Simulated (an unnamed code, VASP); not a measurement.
Two plane-wave programs on ZnO2

Contents of INCAR:

```
SYSTEM = ZnO2
PREC = Accurate
ENCUT = 600
EDIFF = 1E-6
ISMEAR = 0
SIGMA = 0.05
LREAL = .FALSE.
LASPH = .TRUE.
NELM = 120
ALGO = Normal
ISIF = 2
LWAVE = .FALSE.
LCHARG = .TRUE.
LELF = .TRUE.
LVHAR = .TRUE.
NBANDS = 60
GGA_COMPAT = .FALSE.
```

Contents of KPOINTS:

```
regular mesh
0
G
  6 6 6
  0 0 0
```

The input POSCAR:

```
ZnO2
1.0
    4.8031443982      0.0000000000      0.0000000000
    0.0000000000      4.8031443982      0.0000000000
    0.0000000000      0.0000000000      4.8031443982
Zn O
4 8
Direct
    0.0000000000      0.5000000000      0.5000000000
    0.5000000000      0.5000000000      0.0000000000
    0.5000000000      0.0000000000      0.5000000000
    0.0000000000      0.0000000000      0.0000000000
    0.3374661638      0.0875829353      0.8624497974
    0.0875829353      0.9124170647      0.4124170647
    0.9124170647      0.4124170647      0.0875829353
    0.5875829353      0.5875829353      0.5875829353
    0.4124170647      0.4124170647      0.4124170647
    0.0875829353      0.5875829353      0.9124170647
    0.9124170647      0.0875829353      0.5875829353
    0.5875829353      0.9124170647      0.0875829353
```

Input for the unnamed code:

```yaml
crystal:
  lattice:
    - [4.8031443982, 0.0, 0.0]
    - [0.0, 4.8031443982, 0.0]
    - [0.0, 0.0, 4.8031443982]
  atoms:
    - { symbol: Zn, position: [0.0, 0.5, 0.5] }
    - { symbol: Zn, position: [0.5, 0.5, 0.0] }
    - { symbol: Zn, position: [0.5, 0.0, 0.5] }
    - { symbol: Zn, position: [0.0, 0.0, 0.0] }
    - { symbol: O, position: [0.3374661638, 0.0875829353, 0.8624497974] }
    - { symbol: O, position: [0.0875829353, 0.9124170647, 0.4124170647] }
    - { symbol: O, position: [0.9124170647, 0.4124170647, 0.0875829353] }
    - { symbol: O, position: [0.5875829353, 0.5875829353, 0.5875829353] }
    - { symbol: O, position: [0.4124170647, 0.4124170647, 0.4124170647] }
    - { symbol: O, position: [0.0875829353, 0.5875829353, 0.9124170647] }
    - { symbol: O, position: [0.9124170647, 0.0875829353, 0.5875829353] }
    - { symbol: O, position: [0.5875829353, 0.9124170647, 0.0875829353] }
basis:
  ecutwfc: 420
kpoints:
  mp_grid: { grid: [6, 6, 6] }
hamiltonian:
  xc: lda
  pseudopotentials: { kind: paw, paw: { folder: soft_1 } }
scf:
  occupations: { method: gaussian, width: 0.05 }
output:
  forces: true
  stress: true
  eigenvalues: true
```

Alike in both runs: task single point; functional LDA; k mesh 6 × 6 × 6; occupations gaussian, width 0.05 eV; no spin polarisation.

```csv
,VASP,unnamed code
version,VASP 6.6.1,unnamed code
potentials or method,"VASP PAW LDA potentials, release 64 (Zn, O)","scalar-relativistic, plane waves, PAW"
plane-wave cutoff (eV),600,420
valence electrons in the cell,96,96
```

The unnamed code gave:

| Quantity | Value |
| --- | --- |
| gap on the k mesh at the Fermi level (eV) | none |
| pressure (GPa) | 0.7 |
| traceless stress, the component that is largest in VASP (GPa) | -3.21 |
| rms of the force components (eV/Å) | 0.839 |

Q: Estimate VASP's values.

A: gap on the k mesh at the Fermi level (eV): none; pressure (GPa): 2.1; traceless stress, the component that is largest in VASP (GPa): -3.58; rms of the force components (eV/Å): 0.859.

The unnamed code warns that its potentials were made for another functional, while VASP's fit it. LDA's correlation is that of Perdew and Zunger in VASP and of Perdew and Wang (1992) in the unnamed code. Atom by atom the forces differ by 0.124 eV/Å (rms over components). A gap of «none» marks a metal or a gap that the smearing closes.

Cost of the runs:

|  | unnamed code | VASP |
| --- | --- | --- |
| wall time | 31 s | not given |
| run on | 4 threads | 1 core |
| processor | Arm Neoverse V2 | Intel Xeon 8259CL |
| launch command | `dft run input.yaml --threads 4 --pin off --max-ram 8192MiB --backend cpu --events-out ev --progress --plain --runs-dir out` | `mpirun -np 1 vasp_std > vasp.out` |

Each time is that of a single run on a shared host, so it is rough. A run may also have computed things that aren't shown. The unnamed code was a development build. These times show the scale of the cost.
